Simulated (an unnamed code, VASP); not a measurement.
**One calculation of Si2Bi2S, two programs**

```xyz
5
Lattice="3.3470 0.0000 0.0000 -1.6735 2.8986 0.0000 0.0000 0.0000 14.0664" Properties=species:S:1:pos:R:3 pbc="T T T"
Si    0.0000    0.0000    4.9327
Si    0.0000    0.0000    9.1337
Bi    0.0000    0.0000    1.5717
Bi    0.0000    0.0000   12.4946
S     0.0000    0.0000    7.0332
```

Alike in both runs: functional PBE; k mesh 12 × 12 × 4; occupations gaussian, width 0.1 eV; no spin polarisation.

The unnamed code relaxed the structure, and its values are those at the end. VASP's run is a single point on that final structure, the one shown.

|  | VASP | unnamed code |
| --- | --- | --- |
| version | VASP 6.6.1 | unnamed code |
| potentials or method | VASP PAW PBE potentials, release 64 (Si, Bi_d, S) | scalar-relativistic, plane waves, PAW |
| plane-wave cutoff (eV) | 520 | 420 |
| valence electrons in the cell | 44 | 44 |

|  | VASP | unnamed code | unnamed code less VASP |
| --- | --- | --- | --- |
| gap on the k mesh at the Fermi level (eV) | none | none | - |
| pressure (GPa) | -0.1 | 0.0 | +0.10 |
| rms of the force components (eV/Å) | 0.013 | 0.002 | -0.0115 |

A gap of «none» marks a metal or a gap that the smearing closes.

Spin-orbit coupling is off throughout.

Run times:

|  | unnamed code | VASP |
| --- | --- | --- |
| wall time | 225 s | not given |
| run on | 1 thread | 1 core |
| processor | Intel Xeon at 2.5 GHz (Skylake/Cascade Lake) | Intel Xeon 8259CL |
| launch command | `dft run input.yaml --threads 1 --pin off --max-ram 2560MiB --backend cpu --events-out ev --progress --plain --runs-dir out` | `mpirun -np 1 vasp_std > vasp.out` |

Each time is that of a single run on a shared host, so it is rough. The unnamed code's time covers its whole relaxation, of 8 steps. The unnamed code was a development build. These times show the scale of the cost.
